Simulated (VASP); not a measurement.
Crystal: Mn3PdN.

```
CELL_PARAMETERS angstrom
3.97900 0.00000 0.00000
0.00000 3.97900 0.00000
0.00000 0.00000 3.97900
ATOMIC_POSITIONS crystal
Mn 0.00000 0.50000 0.50000
Mn 0.50000 0.00000 0.50000
Mn 0.50000 0.50000 0.00000
Pd 0.00000 0.00000 0.00000
N 0.50000 0.50000 0.50000
```

Base run:

```yaml
Program: VASP 6.6.1
Functional: PBEsol
Potentials_or_basis: VASP PAW PBE potentials, release 64 (Mn_pv, Pd, N)
Cutoff: 600 eV
k_mesh: 5 × 5 × 5
Occupations: gaussian, width 0.1 eV
Spin: collinear spin, ferromagnetic start
Starting_moments: "[4.0, 4.0, 4.0, 0.0, 0.0] μB"
```

Its results: pressure -13.0 GPa; net moment 9.65 μB per cell; site moments Mn +3.10; Pd +0.30; N -0.11 μB.

Task: The run is repeated on the same cell with these changes: k mesh from 5 × 5 × 5 to 2 × 2 × 2. What comes out?

Result: Pressure -13.2 GPa; net moment 10.00 μB per cell; site moments Mn +3.11; Pd +0.35; N -0.10 μB.

Caveats: some runs use coarse meshes; the PAW data sets were made with another functional, which shifts forces and pressure a little; the run started ferromagnetic, and an antiferromagnetic order may lie lower in energy; the cell stands under tension (at least some runs).

Timing: of two timed runs behind this (PBEsol single point; inputs of 5 atoms), the shorter took 41 s of wall time and the longer 84 s, on one MPI rank of Intel Xeon (Emerald Rapids). Launch command: `mpirun -np 1 vasp_std > vasp.out`. The hosts were shared, so the times are rough.
